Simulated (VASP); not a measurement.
## TaS2 (r.bp): single point with PBEsol

The system is TaS2 (r.bp), a slab with vacuum.

```xyz
3
Lattice="3.2678 0.0000 0.0000 -1.6339 2.8300 0.0000 0.0000 0.0000 24.6800" Properties=species:S:1:pos:R:3 pbc="T T T"
S     0.0000    0.0000   13.8626
S     0.0000    0.0000   16.9938
Ta    0.0000    1.8867   15.4228
```

* Program: VASP 6.6.1
* Task: single point
* Functional: PBEsol
* Potentials or basis: VASP PAW PBE potentials, release 64 (S, Ta_pv)
* Cutoff: 400 eV
* k mesh: 12 × 12 × 1
* Occupations: gaussian, width 0.04 eV
* Spin: no spin polarisation
* Dipole correction: yes
* Further INCAR settings: ALGO = Normal; EDIFF = 1e-06; NBANDS = 18; NELMDL = -8

```yaml
Largest_force: 0.134 eV/Å
```

Forces on the atoms (eV/Å):
```
S    0.000  0.000 -0.114
S    0.000  0.000 -0.019
Ta   0.000  0.000  0.134
```

Levels at points of the mesh, in eV from the Fermi level:
```
           k point  band 7  band 8  band 9  band 10  band 11  band 12  band 13  band 14  band 15  band 16
(0.00, 0.00, 0.00)   -2.31   -2.31   -1.61    -1.11    -1.11     0.96     3.49     3.49     3.57     3.57
(0.50, 0.00, 0.00)   -4.52   -3.85   -2.85    -1.59    -1.05    -0.27     3.96     4.32     4.60     5.54
```

Run time: 38 s on 1 thread of Intel(R) Xeon(R) 6975P-C (Granite Rapids) (shared host), peak memory 0.29 GiB.

Caveat: the PAW data sets were made with another functional, which shifts forces and pressure a little; spin-orbit coupling is left out, which moves the levels of the heavy elements.
